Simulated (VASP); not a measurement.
# Ba (Im-3m) in VASP: relaxation of cell and atoms with r2SCAN

Aim: the relaxation of cell and atoms of Ba with r2SCAN.

Program: VASP 6.6.1. These are calculated values, not measurements. Logs are shortened: lines on timing, memory, paths and dates and some standing lists are left out, and cuts for length are marked.

### 1 The cell of the first run

The structure is cubic, space group Im-3m (No. 229). Conventional cell: a = 5.013 Å, b = 5.013 Å, c = 5.013 Å, α = 90.00°, β = 90.00°, γ = 90.00°. Ba (site symmetry m-3m) has 14 Ba at 4.34 to 5.01 Å within 5.7 Å.

### 2 Relaxation of cell and atoms, r2SCAN

POSCAR reads:

```
Ba
1.0
   -2.5065000000      2.5065000000      2.5065000000
    2.5065000000     -2.5065000000      2.5065000000
    2.5065000000      2.5065000000     -2.5065000000
Ba
1
Direct
    0.0000000000      0.0000000000      0.0000000000
```

INCAR.step1 reads:

```
PREC = Accurate
ENCUT = 550
ISMEAR = -1
SIGMA = 0.02
LREAL = False
LASPH = True
NELM = 120
GGA = PE
ALGO = Normal
EDIFF = 1E-5
LWAVE = True
LCHARG = False
GGA_COMPAT = False
IBRION = 2
ISIF = 3
EDIFFG = -0.005
NELMIN = 4
NSW = 100
```

INCAR.step2 reads:

```
PREC = Accurate
ENCUT = 550
EDIFF = 1E-7
ISMEAR = -1
SIGMA = 0.02
LREAL = False
LASPH = True
NELM = 120
ALGO = Normal
ISIF = 3
LWAVE = False
LCHARG = False
METAGGA = R2SCAN
LMIXTAU = True
IBRION = 2
NSW = 80
EDIFFG = -0.02
ISTART = 1
GGA_COMPAT = False
NELMIN = 4
```

KPOINTS reads:

```
regular mesh
0
Gamma
  6 6 6
```

Potentials or basis: VASP PAW PBE potentials, release 64 (Ba_sv).

On the command line:

```sh
> cat potpaw_PBE.64/Ba_sv/POTCAR > POTCAR
> cp INCAR.step1 INCAR
> mpirun -np 1 vasp_std > vasp.out
> cp INCAR.step2 INCAR
> mpirun -np 1 vasp_std > vasp.out
```

OUTCAR:

```text
PREC = Accurate
   ENCUT = 550
   EDIFF = 1E-7
   ISMEAR = -1
   LREAL = False
   LASPH = True
   NELM = 120
   ISIF = 3
   METAGGA = R2SCAN
   IBRION = 2
   NSW = 80
   EDIFFG = -0.02
   ISTART = 1
   NELMIN = 4

 ion  position               nearest neighbor table
   1  0.000  0.000  0.000-

  LATTYP: Found a body centered cubic cell.
 ALAT       =     5.0130000000

  Lattice vectors:

 A1 = (  -2.5065000000,   2.5065000000,   2.5065000000)
 A2 = (   2.5065000000,  -2.5065000000,   2.5065000000)
 A3 = (   2.5065000000,   2.5065000000,  -2.5065000000)

Analysis of symmetry for initial positions (statically):
=====================================================================
 Subroutine PRICEL returns:
 Original cell was already a primitive cell.

 Routine SETGRP: Setting up the symmetry group for a
 body centered cubic supercell.

 Subroutine GETGRP returns: Found 48 space group operations
 (whereof 48 operations were pure point group operations)
 out of a pool of 48 trial point group operations.

The static configuration has the point symmetry O_h .

Analysis of symmetry for dynamics (positions and initial velocities):
=====================================================================
 Subroutine PRICEL returns:
 Original cell was already a primitive cell.

 Routine SETGRP: Setting up the symmetry group for a
 body centered cubic supercell.

 Subroutine GETGRP returns: Found 48 space group operations
 (whereof 48 operations were pure point group operations)
 out of a pool of 48 trial point group operations.

The dynamic configuration has the point symmetry O_h .

 Subroutine INISYM returns: Found 48 space group operations
 (whereof 48 operations are pure point group operations),
 and found     1 'primitive' translations

----------------------------------------------------------------------------------------

                                     Primitive cell

  volume of cell :      62.9888

  direct lattice vectors                    reciprocal lattice vectors
    -2.506500000  2.506500000  2.506500000     0.000000000  0.199481348  0.199481348
     2.506500000 -2.506500000  2.506500000     0.199481348  0.000000000  0.199481348
     2.506500000  2.506500000 -2.506500000     0.199481348  0.199481348  0.000000000

  length of vectors
     4.341385349  4.341385349  4.341385349     0.282109228  0.282109228  0.282109228

  position of ions in fractional coordinates (direct lattice)
     0.000000000  0.000000000  0.000000000

  ion indices of the primitive-cell ions
[... 57 lines left out ...]
   ISTART =      1    job   : 0-new  1-cont  2-samecut
   ICHARG =      0    charge: 1-file 2-atom 10-const
   ISPIN  =      1    spin polarized calculation?
   LNONCOLLINEAR =      F non collinear calculations
   LSORBIT =      F    spin-orbit coupling
   LASPH  =      T    aspherical Exc in radial PAW
   ENCUT  =  550.0 eV  40.42 Ry    6.36 a.u.   8.30  8.30  8.30*2*pi/ulx,y,z
   NELM   =    120;   NELMIN=  4; NELMDL=  0     # of ELM steps
   EDIFF  = 0.1E-06   stopping-criterion for ELM
   LREAL  =      F    real-space projection
   EDIFFG = -.2E-01   stopping-criterion for IOM
   NSW    =     80    number of steps for IOM
   IBRION =      2    ionic relax: 0-MD 1-quasi-New 2-CG
   NFREE  =      1    steps in history (QN), initial steepest desc. (CG)
   ISIF   =      3    stress and relaxation
   ISYM   =      2    0-nonsym 1-usesym 2-fastsym
   POTIM  = 0.5000    time-step for ionic-motion
   TEBEG  =    0.0;   TEEND  =   0.0 temperature during run
   PSTRESS=    0.0 pullay stress
   NELECT =      10.0000    total number of electrons
   NUPDOWN=      -1.0000    fix difference up-down
   EMIN   =  10.00;   EMAX   =-10.00  energy-range for DOS
   EFERMI =   0.00;   METHOD = LEGACY
   ISMEAR =    -1;   SIGMA  =   0.02  broadening in eV -4-tet -1-fermi 0-gaus
   EFERMI_NEDOS =   21; number of points for ismear=-14 and -15
   IALGO  =     38    algorithm
   IMIX   =      4    mixing-type and parameters
     AMIX     =   0.40;   BMIX     =  1.00
     AMIX_MAG =   1.60;   BMIX_MAG =  1.00
  volume/ion in A,a.u.               =      62.99       425.07
  Fermi-wavevector in a.u.,A,eV,Ry     =   0.886449  1.675146 10.691349  0.785792
  Thomas-Fermi vector in A             =   2.007617
   LORBIT       =      0    0 simple, 1 ext, 2 COOP (PROOUT), +10 PAW based schemes
   METAGGA = R2SCAN    functional components
   LHFCALC =     F    Hartree Fock is set to
   AEXX    =    0.0000 exact exchange contribution
   IVDW    =     0    specifies the selected vdW correction
   LEPSILON=     F    determine dielectric tensor
   LRPA    =     F    only Hartree local field effects (RPA)
 conjugate gradient relaxation of ions
 non-spin polarized calculation
  energy-cutoff  :      550.00
  volume of cell :       62.99
 maximum number of plane-waves:      1878
 NGX is ok and might be reduce to    36

--------------------------------------- Ionic step        1  -------------------------------------------

 number of electron      10.0000001 magnetization

 Free energy of the ion-electron system (eV)
  ---------------------------------------------------
  ext. energy  EPLUGINS =         0.00000000
  ---------------------------------------------------
  free energy    TOTEN  =       -26.42939527 eV

  energy without entropy =      -26.42821509  energy(sigma->0) =      -26.42880518

------------------------ aborting loop because EDIFF is reached ----------------------------------------

  FORCE on cell =-STRESS in cart. coord.  units (eV):
  Direction    XX          YY          ZZ          XY          YZ          ZX
  --------------------------------------------------------------------------------------
  -------------------------------------------------------------------------------------
  Total        0.1608062      0.1608062      0.1608062     -0.0000000      0.0000000     -0.0000000
  in kB        4.0902534      4.0902534      4.0902534     -0.0000000      0.0000000     -0.0000000
  external PRESSURE =       4.0902534 kB  Pullay stress =       0.0000000 kB
[... 57 lines left out ...]
--------------------------------------- Ionic step        3  -------------------------------------------

 number of electron       9.9999999 magnetization

 Free energy of the ion-electron system (eV)
  ---------------------------------------------------
  ext. energy  EPLUGINS =         0.00000000
  ---------------------------------------------------
  free energy    TOTEN  =       -26.43295715 eV

  energy without entropy =      -26.43075197  energy(sigma->0) =      -26.43185456

 E-fermi :   1.6297     XC(G=0):  -7.6650

 val. band max:        1.6219298837   @ k =  -0.3333   0.3333   0.3333
 cond. band min:       1.6491369749   @ k =   0.3333   0.1667   0.1667
 fundamental gap:      0.0272070912
 Fermi energy:         1.6297402321

 k-point     1 :       0.0000    0.0000    0.0000
  band No.  band energies     occupation
      1     -28.4411      2.00000
      2     -12.9965      2.00000
      3     -12.9965      2.00000
      4     -12.9965      2.00000
      5      -1.2944      2.00000
      6       3.6475      0.00000
      7       3.6475      0.00000
      8       3.6475      0.00000
      9       4.9344      0.00000
[... 206 lines left out ...]
  FREE ENERGIE OF THE ION-ELECTRON SYSTEM (eV)
  ---------------------------------------------------
  free  energy   TOTEN  =       -26.4329571457 eV

  energy  without entropy=      -26.4307519717  energy(sigma->0) =      -26.43185456

 reached required accuracy - stopping structural energy minimisation
```

OUTCAR.step1:

```text
PREC = Accurate
   ENCUT = 550
   ISMEAR = -1
   LREAL = False
   LASPH = True
   NELM = 120
   GGA = PE
   EDIFF = 1E-5
   IBRION = 2
   ISIF = 3
   EDIFFG = -0.005
   NELMIN = 4
   NSW = 100
[... 369 lines left out ...]
 Fermi energy:         1.6044897331

 k-point     1 :       0.0000    0.0000    0.0000
  band No.  band energies     occupation
      1     -27.3684      2.00000
      2     -12.3305      2.00000
      3     -12.3305      2.00000
      4     -12.3305      2.00000
      5      -1.1730      2.00000
      6       3.3670      0.00000
      7       3.3670      0.00000
      8       3.3670      0.00000
      9       4.7327      0.00000
[... 206 lines left out ...]
  FREE ENERGIE OF THE ION-ELECTRON SYSTEM (eV)
  ---------------------------------------------------
  free  energy   TOTEN  =        -1.9013902959 eV

  energy  without entropy=       -1.8989186217  energy(sigma->0) =       -1.90015446

 reached required accuracy - stopping structural energy minimisation
```

It took 4.8 min on 1 thread of Intel Xeon (Emerald Rapids), shared host; peak memory 0.22 GiB.

Results:

- Free energy: -26.4330 eV
- Relaxed volume: 66.15 Å³/atom
- Relaxed cell: a = 4.413 Å, b = 4.413 Å, c = 4.413 Å, α = 109.47°, β = 109.47°, γ = 109.47°
- Space group after relaxing (to 0.1 Å): Im-3m (No. 229)
- Energy gained by relaxing: 3.6 meV/atom
- Ionic steps: 3
- Pressure after relaxing: 0.0 GPa
- Band gap on the k mesh: zero (bands 5 and 6 overlap by 0.80 eV)

Step by step:
```csv
step,energy change (eV),largest force (eV/Å),pressure (GPa),volume (Å³)
1,0.0000,0.0000,0.41,62.99
2,-0.0027,0.0000,0.19,64.47
3,-0.0036,0.0000,-0.02,66.15
```

Final structure:
```cif
data_structure
_symmetry_space_group_name_H-M 'P 1'
_symmetry_Int_Tables_number 1
_cell_length_a 4.4129
_cell_length_b 4.4129
_cell_length_c 4.4129
_cell_angle_alpha 109.471
_cell_angle_beta 109.471
_cell_angle_gamma 109.471
_cell_volume 66.15
loop_
_atom_site_label
_atom_site_type_symbol
_atom_site_fract_x
_atom_site_fract_y
_atom_site_fract_z
_atom_site_occupancy
Ba1 Ba 0.00000 0.00000 0.00000 1
```

Caveat: the PAW data sets were made with another functional, which shifts forces and pressure a little; spin-orbit coupling is left out, which moves the levels of the heavy elements. Zero-point motion and thermal expansion aren't in these numbers.

The gap in the log of VASP goes by the Fermi energy; the results here count the filled bands.